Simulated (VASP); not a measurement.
The system is CdS.

```
Cd S
1.0
     3.84104    0.00000    0.00000
    -1.92052    3.32644    0.00000
     0.00000    0.00000    6.44527
Cd S
2 2
Direct
  0.00000 0.00000 0.00000
  0.00000 0.00000 0.50000
  0.33333 0.66667 0.25000
  0.66667 0.33333 0.75000
```

Base run:

| Property | Result |
| --- | --- |
| Program | VASP 6.6.1 |
| Functional | PBEsol |
| Potentials or basis | VASP PAW PBE potentials, release 64 (Cd, S) |
| Cutoff | 500 eV |
| k mesh | 6 × 6 × 4 |
| Occupations | gaussian, width 0.01 eV |
| Spin | no spin polarisation |

Its results: band gap on the k mesh 0.51 eV; pressure -1.8 GPa.

Task: After a change of settings the same cell gave: band gap on the k mesh 0.63 eV; pressure -0.9 GPa. Which change was it?
A. functional from PBEsol to PBE; dispersion from none to D3(BJ)
B. functional from PBEsol to PBE; k mesh from 6 × 6 × 4 to 3 × 3 × 3
C. functional from PBEsol to PBE; k mesh from 6 × 6 × 4, through Γ to 6 × 6 × 4, shifted
D. functional from PBEsol to PBE; k mesh from 6 × 6 × 4 to 8 × 8 × 1

Result: A.

Caveats: semilocal functionals underestimate gaps, and a narrow one can read as zero; the PAW data sets were made with another functional, which shifts forces and pressure a little (at least some runs).

Wall times with 4 atoms in the input: PBE single point (6 runs), 12 to 31 s each; PBE+D3(BJ) single point, 30 s; PBEsol single point, 30 s. They ran on one MPI rank of Intel Xeon Platinum 8259CL (Skylake/Cascade Lake). Launch command: `mpirun -np 1 vasp_std > vasp.out`. The times give a sense of scale, and aren't a controlled comparison. The hosts were shared, so the times are rough.
